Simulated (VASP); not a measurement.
# MgS (I-4m2) in VASP: a series of runs

MgS is run at these levels: PBEsol; tasks: single point.

Everything below comes from runs of VASP 6.6.1. Logs are shortened: lines on timing, memory, paths and dates and some standing lists are left out, and cuts for length are marked.

## (1) The cell of the first run

It takes space group I-4m2 (No. 119, tetragonal). The conventional cell has a = 4.036 Å, b = 4.036 Å, c = 5.568 Å, α = 90.00°, β = 90.00°, γ = 90.00°. Mg (site symmetry -4m2) has 4 S at 2.45 Å within 3.2 Å. Within 3.2 Å of S (site symmetry -4m2) lie 4 Mg at 2.45 Å.

## (2) Single point, PBEsol, non-collinear spin, zero start, spin-orbit coupling

INCAR

```
SYSTEM = MgS
ALGO = Normal ; EDIFF = 1E-6
ENCUT = 600 ; GGA = PS
GGA_COMPAT = .FALSE. ; ISIF = 2
ISMEAR = 0 ; LASPH = .TRUE.
LCHARG = .TRUE. ; LNONCOLLINEAR = .TRUE.
LORBIT = 11 ; LORBMOM = .TRUE.
LREAL = .FALSE. ; LSORBIT = .TRUE.
LVHAR = .TRUE. ; LWAVE = .FALSE.
MAGMOM = 0 0 0 0 0 0 ; NBANDS = 20
NELM = 200 ; PREC = Accurate
SIGMA = 0.01
```

KPOINTS

```
k-points
0
G
  6 6 6
  0 0 0
```

POSCAR

```
MgS
1.0
    0.0000000000      2.8539585547      2.7840131074
    2.8539585547      0.0000000000      2.7840131074
    2.8539585547      2.8539585547      0.0000000000
Mg S
1 1
Direct
    0.0000000000      0.0000000000      0.0000000000
    0.2500000000      0.2500000000      0.2500000000
```

Potentials or basis: VASP PAW PBE potentials, release 64 (Mg, S).

Launch:

```bash
cat potpaw_PBE.64/Mg/POTCAR potpaw_PBE.64/S/POTCAR > POTCAR
mpirun -np 1 vasp_ncl > vasp.out
```

OUTCAR:

```text
SYSTEM = MgS
   EDIFF = 1E-6
   ENCUT = 600
   GGA = PS
   ISIF = 2
   ISMEAR = 0
   LASPH = .TRUE.
   LNONCOLLINEAR = .TRUE.
   LORBIT = 11
   LREAL = .FALSE.
   LSORBIT = .TRUE.
   NELM = 200
   PREC = Accurate

 ion  position               nearest neighbor table
   1  0.000  0.000  0.000-   2 2.45   2 2.45   2 2.45   2 2.45
   2  0.250  0.250  0.250-   1 2.45   1 2.45   1 2.45   1 2.45

  LATTYP: Found a body centered tetragonal cell.
 ALAT       =     4.0361068945
 C/A-ratio  =     1.3795537037

  Lattice vectors:

 A1 = (   0.0000000000,  -2.8539585547,  -2.7840131074)
 A2 = (   0.0000000000,   2.8539585547,  -2.7840131074)
 A3 = (   2.8539585547,   0.0000000000,   2.7840131074)

Analysis of symmetry for initial positions (statically):
=====================================================================
 Subroutine PRICEL returns:
 Original cell was already a primitive cell.

 Routine SETGRP: Setting up the symmetry group for a
 body centered tetragonal supercell.

 Subroutine GETGRP returns: Found  8 space group operations
 (whereof  8 operations were pure point group operations)
 out of a pool of 16 trial point group operations.

The static configuration has the point symmetry D_2d.

Analysis of symmetry for dynamics (positions and initial velocities):
=====================================================================
 Subroutine PRICEL returns:
 Original cell was already a primitive cell.

 Routine SETGRP: Setting up the symmetry group for a
 body centered tetragonal supercell.

 Subroutine GETGRP returns: Found  8 space group operations
 (whereof  8 operations were pure point group operations)
 out of a pool of 16 trial point group operations.

The dynamic configuration has the point symmetry D_2d.

Analysis of structural, dynamic, and magnetic symmetry:
=====================================================================
 Subroutine PRICEL returns:
 Original cell was already a primitive cell.

 Routine SETGRP: Setting up the symmetry group for a
 body centered tetragonal supercell.

 Subroutine GETGRP returns: Found  8 space group operations
 (whereof  8 operations were pure point group operations)
 out of a pool of 16 trial point group operations.

The overall configuration has the point symmetry D_2d.

 Subroutine INISYM returns: Found  8 space group operations
 (whereof  8 operations are pure point group operations),
 and found     1 'primitive' translations

----------------------------------------------------------------------------------------
[... 729 lines left out ...]
    total drift:                                0.000000      0.000000      0.000000

  FREE ENERGIE OF THE ION-ELECTRON SYSTEM (eV)
  ---------------------------------------------------
  free  energy   TOTEN  =        -8.9169742179 eV

  energy  without entropy=       -8.9169742179  energy(sigma->0) =       -8.91697422

 orbital moment (x)

 # of ion     p       d       tot
 ----------------------------------------
  1        -0.000  -0.000  -0.000
  2         0.000   0.000   0.000
 ----------------------------------------
           -0.000  -0.000  -0.000

 orbital moment (y)

 # of ion     p       d       tot
 ----------------------------------------
  1        -0.000  -0.000  -0.000
  2         0.000   0.000   0.000
 ----------------------------------------
           -0.000  -0.000  -0.000

 orbital moment (z)

 # of ion     p       d       tot
 ----------------------------------------
  1        -0.000   0.000  -0.000
  2         0.000   0.000   0.000
 ----------------------------------------
           -0.000   0.000  -0.000

 Spin-Orbit-Coupling matrix elements

 Ion:    1  E_soc:     -0.0000458
 l=   1
     0.0000000    -0.0000076    -0.0000076
    -0.0000076     0.0000000    -0.0000076
    -0.0000076    -0.0000076     0.0000000
 l=   2
     0.0000000    -0.0000000     0.0000000    -0.0000000    -0.0000000
    -0.0000000     0.0000000    -0.0000000    -0.0000000    -0.0000000
     0.0000000    -0.0000000     0.0000000    -0.0000000     0.0000000
    -0.0000000    -0.0000000    -0.0000000     0.0000000    -0.0000000
    -0.0000000    -0.0000000     0.0000000    -0.0000000     0.0000000
 l=   3
     0.0000000     0.0000000     0.0000000     0.0000000     0.0000000     0.0000000     0.0000000
     0.0000000     0.0000000     0.0000000     0.0000000     0.0000000     0.0000000     0.0000000
     0.0000000     0.0000000     0.0000000     0.0000000     0.0000000     0.0000000     0.0000000
     0.0000000     0.0000000     0.0000000     0.0000000     0.0000000     0.0000000     0.0000000
     0.0000000     0.0000000     0.0000000     0.0000000     0.0000000     0.0000000     0.0000000
     0.0000000     0.0000000     0.0000000     0.0000000     0.0000000     0.0000000     0.0000000
     0.0000000     0.0000000     0.0000000     0.0000000     0.0000000     0.0000000     0.0000000

 Ion:    2  E_soc:     -0.0016461
 l=   1
     0.0000000    -0.0002747    -0.0002737
    -0.0002747     0.0000000    -0.0002747
    -0.0002737    -0.0002747     0.0000000
 l=   2
     0.0000000     0.0000000     0.0000000     0.0000000     0.0000000
     0.0000000     0.0000000     0.0000000     0.0000000     0.0000000
     0.0000000     0.0000000     0.0000000     0.0000000     0.0000000
     0.0000000     0.0000000     0.0000000     0.0000000     0.0000000
     0.0000000     0.0000000     0.0000000     0.0000000     0.0000000
 l=   3
     0.0000000     0.0000000     0.0000000     0.0000000     0.0000000     0.0000000     0.0000000
     0.0000000     0.0000000     0.0000000     0.0000000     0.0000000     0.0000000     0.0000000
     0.0000000     0.0000000     0.0000000     0.0000000     0.0000000     0.0000000     0.0000000
     0.0000000     0.0000000     0.0000000     0.0000000     0.0000000     0.0000000     0.0000000
     0.0000000     0.0000000     0.0000000     0.0000000     0.0000000     0.0000000     0.0000000
     0.0000000     0.0000000     0.0000000     0.0000000     0.0000000     0.0000000     0.0000000
     0.0000000     0.0000000     0.0000000     0.0000000     0.0000000     0.0000000     0.0000000

 total charge

# of ion       s       p       d       tot
------------------------------------------
    1        0.165   0.146   0.038   0.349
    2        1.305   2.482   0.000   3.787
--------------------------------------------------
tot          1.469   2.628   0.038   4.135

 magnetization (x)

# of ion       s       p       d       tot
------------------------------------------
    1       -0.000   0.000  -0.000  -0.000
    2       -0.000   0.000   0.000   0.000
--------------------------------------------------
tot         -0.000   0.000  -0.000  -0.000

 magnetization (y)

# of ion       s       p       d       tot
------------------------------------------
    1        0.000  -0.000   0.000   0.000
    2        0.000   0.000   0.000   0.000
--------------------------------------------------
tot          0.000  -0.000   0.000   0.000

 magnetization (z)

# of ion       s       p       d       tot
------------------------------------------
    1        0.000   0.000   0.000   0.000
    2       -0.000   0.000   0.000   0.000
--------------------------------------------------
tot          0.000   0.000   0.000   0.000
```

It took 81 s on 1 thread of Intel Xeon (Emerald Rapids), shared host; peak memory 0.34 GiB.

What came out:

| Quantity | Value |
| --- | --- |
| Free energy | -8.9170 eV |
| Pressure | -0.4 GPa |
| Net moment | 0.00 μB per cell |
| Valence electrons inside the program's atomic spheres | Mg 0.35; S 3.79 |

Moments on the atoms (μB; x, y, z):
```
Mg  0.00 0.00 0.00
S   0.00 0.00 0.00
```

Caveat: the PAW data sets were made with another functional, which shifts forces and pressure a little.

## (3) Single point, PBEsol, non-collinear spin, zero start, spin-orbit coupling

INCAR

```
PREC = Accurate
ENCUT = 600
EDIFF = 1E-6
ISMEAR = 0
SIGMA = 0.01
LREAL = False
LASPH = True
NELM = 200
ALGO = Normal
ISIF = 2
LWAVE = False
LCHARG = False
MAGMOM = 0 0 0 0 0 0
LORBIT = 11
LSORBIT = True
GGA_COMPAT = False
LORBMOM = True
GGA = PS
NBANDS = 20
```

KPOINTS

```
Automatic mesh
0
Gamma
  6 6 6
```

POSCAR is that of step 2.

Potentials or basis: VASP PAW PBE potentials, release 64 (Mg, S).

Launch:

```bash
cat potpaw_PBE.64/Mg/POTCAR potpaw_PBE.64/S/POTCAR > POTCAR
mpirun -np 1 vasp_ncl > vasp.out
```

Wall time 74 s (1 thread of Intel Xeon (Emerald Rapids), shared host); peak memory 0.34 GiB.

The run converged. Its results:

```yaml
Free_energy: -8.9170 eV
Pressure: -0.4 GPa
Net_moment: 0.00 μB per cell
Valence_electrons_inside_the_program's_atomic_spheres: Mg 0.35; S 3.79
```

Stress tensor (GPa, compression positive):
```
-0.51  0.00  0.00
 0.00 -0.51  0.00
 0.00  0.00 -0.07
```

Moments on the atoms (μB; x, y, z):
```
Mg  0.00 0.00 0.00
S   0.00 0.00 0.00
```

Caveat: the PAW data sets were made with another functional, which shifts forces and pressure a little.
